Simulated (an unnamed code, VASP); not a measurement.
# Two plane-wave programs on Y

Contents of INCAR:

```
SYSTEM = Y
ALGO = Normal
EDIFF = 1E-7
EDIFFG = -0.05
ENCUT = 500
GGA = PS
GGA_COMPAT = .FALSE.
IBRION = 2
ISIF = 3
ISMEAR = 0
LASPH = .TRUE.
LCHARG = .FALSE.
LREAL = .FALSE.
LWAVE = .FALSE.
NELM = 120
NELMIN = 4
NSW = 80
PREC = Accurate
SIGMA = 0.1
```

Contents of KPOINTS:

```
k-points
0
G
  8 8 8
  0 0 0
```

The input POSCAR:

```
Y
1.0
   -1.7474148972      1.7474148972      1.7474148972
    1.7474148972     -1.7474148972      1.7474148972
    1.7474148972      1.7474148972     -1.7474148972
Y
1
Direct
    0.0000000000      0.0000000000      0.0000000000
```

Input for the unnamed code:

```yaml
crystal:
  lattice:
    - [-1.7474148972, 1.7474148972, 1.7474148972]
    - [1.7474148972, -1.7474148972, 1.7474148972]
    - [1.7474148972, 1.7474148972, -1.7474148972]
  atoms:
    - { symbol: "Y", position: [0.0, 0.0, 0.0] }
basis:
  ecutwfc: 420
kpoints:
  mp_grid: { grid: [8, 8, 8] }
hamiltonian:
  xc: pbesol
scf:
  occupations: { method: gaussian, width: 0.1 }
output:
  forces: true
  stress: true
  eigenvalues: true
relax:
  adjacent_minimum: "off"
  f_tol: 0.05
  max_steps: 60
  cell: { stress_tol: 0.5 }
```

Alike in both runs: task relaxation of cell and atoms; functional PBEsol; k mesh 8 × 8 × 8; occupations gaussian, width 0.1 eV; no spin polarisation.

```csv
,VASP,unnamed code
version,VASP 6.6.1,unnamed code
potentials or method,"VASP PAW PBE potentials, release 64 (Y_sv), cutoff 500 eV","scalar-relativistic, plane waves, PAW"
valence electrons in the cell,11,11
```

|  | VASP | unnamed code | unnamed code less VASP |
| --- | --- | --- | --- |
| gap on the k mesh at the Fermi level, each at its own relaxed structure (eV) | none | none | - |
| relaxed volume (Å³/atom) | 31.21 | 31.33 | +0.116 |
| relaxed length of the cell vector where the two differ most in proportion (Å) | 3.435 | 3.440 | +0.0042 |

VASP's potentials were made for PBE, not for PBEsol. A gap of «none» marks a metal or a gap that the smearing closes.

Noted on VASP's run: the volume moved by over 15 %.

Run times:

- unnamed code: 3.9 s of wall time on 1 thread of an Arm Neoverse V1, started by `dft run input.yaml --threads 1 --pin off --max-ram 2560MiB --backend cpu --events-out ev --progress --plain --runs-dir out`.

Each time is that of a single run on a shared host, so it is rough. The unnamed code's time covers its whole relaxation, of 6 steps. The unnamed code was a development build.
